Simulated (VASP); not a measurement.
Set up this calculation in VASP 6.6.1, as the native input.

```yaml
Task: single point
Functional: PBE
Potentials_or_basis: VASP PAW PBE potentials, release 64 (Ga_d, F)
Cutoff: 600 eV
k_mesh: 9 × 9 × 7
Occupations: fermi-dirac, width 0.05 eV
Spin: no spin polarisation
Dipole_correction: no
Further_INCAR_settings: ALGO = Normal; EDIFF = 1e-06; NBANDS = 17
```

The structure of GaF lies in POSCAR:

```
GaF
1.0
    2.8486279496      0.0000000000      0.0000000000
    0.0000000000      2.8486279496      0.0000000000
    0.0000000000      0.0000000000      3.8632037241
Ga F
1 1
Direct
    0.0000000000      0.0000000000      0.0000000000
    0.5000000000      0.5000000000      0.5000000000
```

These files were run (other wordings do the same):

INCAR

```
ALGO = Normal ; EDIFF = 1E-6
ENCUT = 600 ; GGA = PE
GGA_COMPAT = F ; ISIF = 2
ISMEAR = -1 ; LASPH = T
LCHARG = F ; LREAL = F
LWAVE = F ; NBANDS = 17
NELM = 120 ; PREC = Accurate
SIGMA = 0.05
```

KPOINTS

```
k-points
0
Gamma
  9 9 7
```

Potentials or basis: VASP PAW PBE potentials, release 64 (Ga_d, F).

Launch:

```console
$ cat potpaw_PBE.64/Ga_d/POTCAR potpaw_PBE.64/F/POTCAR > POTCAR
$ mpirun -np 1 vasp_std > vasp.out
```

It gave:

```
Pressure               : -2.7 GPa
Band gap on the k mesh : 0.18 eV (least direct gap 1.59 eV)
```

Caveat: an odd mesh through Γ misses points on the zone boundary, where band edges can lie.

Run time: 35 s on 1 thread of Intel Xeon 8259CL (shared host), peak memory 0.17 GiB.
